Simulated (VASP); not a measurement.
Wanted: the native input for a VASP 6.6.1 run.

| Quantity | Value |
| --- | --- |
| Task | electric field gradients |
| Functional | PBE |
| Potentials or basis | VASP PAW PBE potentials, release 64 (Ta_pv) |
| Cutoff | 520 eV |
| k mesh | 13 × 13 × 13 |
| Occupations | fermi-dirac, width 0.03 eV |
| Spin | no spin polarisation |
| Dipole correction | no |
| Further INCAR settings | ALGO = Normal; EDIFF = 1e-08; NBANDS = 12 |

The structure of Ta lies in POSCAR:

```
Ta
1.0
    2.7233239419      0.0000000000      0.0000000000
    0.0000000000      2.7233239419      0.0000000000
    0.0000000000      0.0000000000      2.7233239419
Ta
1
Direct
    0.0000000000      0.0000000000      0.0000000000
```

This cell differs from its parent crystal: volume scaled by 0.98.

These files were run (other wordings do the same):

INCAR

```
SYSTEM = Ta
PREC = Accurate ; ENCUT = 520
EDIFF = 1E-8 ; ISMEAR = -1
SIGMA = 0.03 ; LREAL = .False.
LASPH = .True. ; NELM = 100
ALGO = Normal ; ISIF = 2
LWAVE = .False. ; LCHARG = .False.
GGA = PE ; LEFG = .True.
NBANDS = 12
```

KPOINTS

```
regular mesh
0
Gamma
  13 13 13
  0 0 0
```

Potentials or basis: VASP PAW PBE potentials, release 64 (Ta_pv).

Launch:

```console
$ cat potpaw_PBE.64/Ta_pv/POTCAR > POTCAR
$ mpirun -np 1 vasp_std > vasp.out
```

It gave:

```yaml
Pressure: 3.1 GPa
```

Caveat: without QUAD_EFG the Cq values of the log hold for a quadrupole moment of 1 mb, not for the nuclei.

Wall time 13 s on 1 thread of Intel(R) Xeon(R) Platinum 8488C (Sapphire Rapids) (shared host), peak memory 0.13 GiB.
